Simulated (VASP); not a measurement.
A run of VASP 6.6.1:

INCAR

```
ALGO     = Normal         # electronic algorithm
DIPOL    = 0.5 0.5 0.384
EDIFF    = 1E-7           # SCF threshold, eV
ENCUT    = 520            # plane-wave cutoff, eV
GGA      = PE             # functional
IDIPOL   = 3            
ISIF     = 2              # what is computed and relaxed
ISMEAR   = 0              # smearing method
ISPIN    = 2              # spin polarisation
KPAR     = 4            
LASPH    = T              # aspherical terms in the spheres
LCHARG   = F              # write CHGCAR
LDIPOL   = T            
LORBIT   = 11             # projections on sites
LREAL    = F              # projectors in reciprocal space
LWAVE    = F              # write WAVECAR
MAGMOM   = 0 0 0 0 0 0 0 0 2 # initial moments
NBANDS   = 33             # bands
NELM     = 150            # most SCF steps
PREC     = Accurate       # precision mode
SIGMA    = 0.05           # smearing width, eV
```

The input KPOINTS:

```
k-points
0
Gamma
  9 9 1
```

Contents of POSCAR:

```
Si8S
1.0
    3.8510821778      0.0000000000      0.0000000000
   -1.9255410889      3.3351349981      0.0000000000
    0.0000000000      0.0000000000     25.7458743948
Si S
8 1
Direct
    0.6666666667      0.3333333333      0.1553646980
    0.3333333333      0.6666666667      0.1864797875
    0.3333333333      0.6666666667      0.2789705447
    0.6666666667      0.3333333333      0.3100856343
    0.6666666667      0.3333333333      0.4023777094
    0.3333333333      0.6666666667      0.4328816174
    0.3333333333      0.6666666667      0.5270845181
    0.6666666667      0.3333333333      0.5533264933
    1.1666666667      0.6666666667      0.6130744494
```

Potentials or basis: VASP PAW PBE potentials, release 64 (Si, S).

Command:

```console
$ cat potpaw_PBE.64/Si/POTCAR potpaw_PBE.64/S/POTCAR > POTCAR
$ mpirun -np 4 vasp_std > vasp.out
```

Hardware: 4 MPI ranks on Intel(R) Xeon(R) Platinum 8375C CPU @ 2.90GHz (Ice Lake), with other jobs on the host.

Task: How long does it take, and how much memory?

Result: Wall time 18 min on 4 MPI ranks on Intel(R) Xeon(R) Platinum 8375C CPU @ 2.90GHz (Ice Lake), with other jobs on the host, peak memory 0.98 GiB a rank. Counts: scf iterations 41, k points 41.
